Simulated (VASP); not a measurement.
Wanted: the native input for a VASP 6.6.1 run.

| Quantity | Value |
| --- | --- |
| Task | single point |
| Functional | PBEsol |
| Potentials or basis | VASP PAW PBE potentials, release 64 (Co, Si) |
| Cutoff | 520 eV |
| k mesh | 8 × 6 × 1 |
| Occupations | gaussian, width 0.1 eV |
| Spin | no spin polarisation |
| Dipole correction | yes |
| Further INCAR settings | ALGO = Normal; EDIFF = 1e-06; NBANDS = 46 |

The structure of CoSi2 lies in POSCAR:

```
CoSi2
1.0
    3.7565103784      0.0000000000      0.0000000000
    0.0000000000      5.3125079244      0.0000000000
    0.0000000000      0.0000000000     22.6347655676
Co Si
4 8
Direct
    0.5000000000      0.5000000000      0.3755285194
    0.0000000000      0.0000000000      0.4585095065
    0.5000000000      0.5000000000      0.5407830683
    0.0000000000      0.0000000000      0.6252711156
    0.0000000000      0.7500000000      0.3755285194
    0.0000000000      0.2500000000      0.3755285194
    0.5000000000      0.2500000000      0.4585095065
    0.5000000000      0.7500000000      0.4585095065
    0.0000000000      0.7520075684      0.5425426755
    0.0000000000      0.2479924316      0.5425426755
    0.5000000000      0.2493189668      0.6222897442
    0.5000000000      0.7506810332      0.6222897442
```

These files were run (other wordings do the same):

INCAR

```
PREC = Accurate
ENCUT = 520
EDIFF = 1E-6
ISMEAR = 0
SIGMA = 0.1
LREAL = F
LASPH = T
NELM = 60
ALGO = Normal
ISIF = 2
LWAVE = F
LCHARG = F
LDIPOL = T
IDIPOL = 3
DIPOL = 0.5 0.5 0.500
GGA = PS
NBANDS = 46
```

KPOINTS

```
regular mesh
0
Gamma
  8 6 1
```

Potentials or basis: VASP PAW PBE potentials, release 64 (Co, Si).

Command:

```bash
$ cat potpaw_PBE.64/Co/POTCAR potpaw_PBE.64/Si/POTCAR > POTCAR
$ mpirun -np 1 vasp_std > vasp.out
```

Results of the run:

| Property | Result |
| --- | --- |
| Largest force | 0.385 eV/Å |
| Band gap on the k mesh | zero (bands 34 and 35 overlap by 0.59 eV) |

Caveat: the PAW data sets were made with another functional, which shifts forces and pressure a little; the run has no spin polarisation.

Wall time 15 min on 1 thread of Intel(R) Xeon(R) Platinum 8259CL CPU @ 2.50GHz (Skylake/Cascade Lake), on a shared host, peak memory 0.65 GiB.
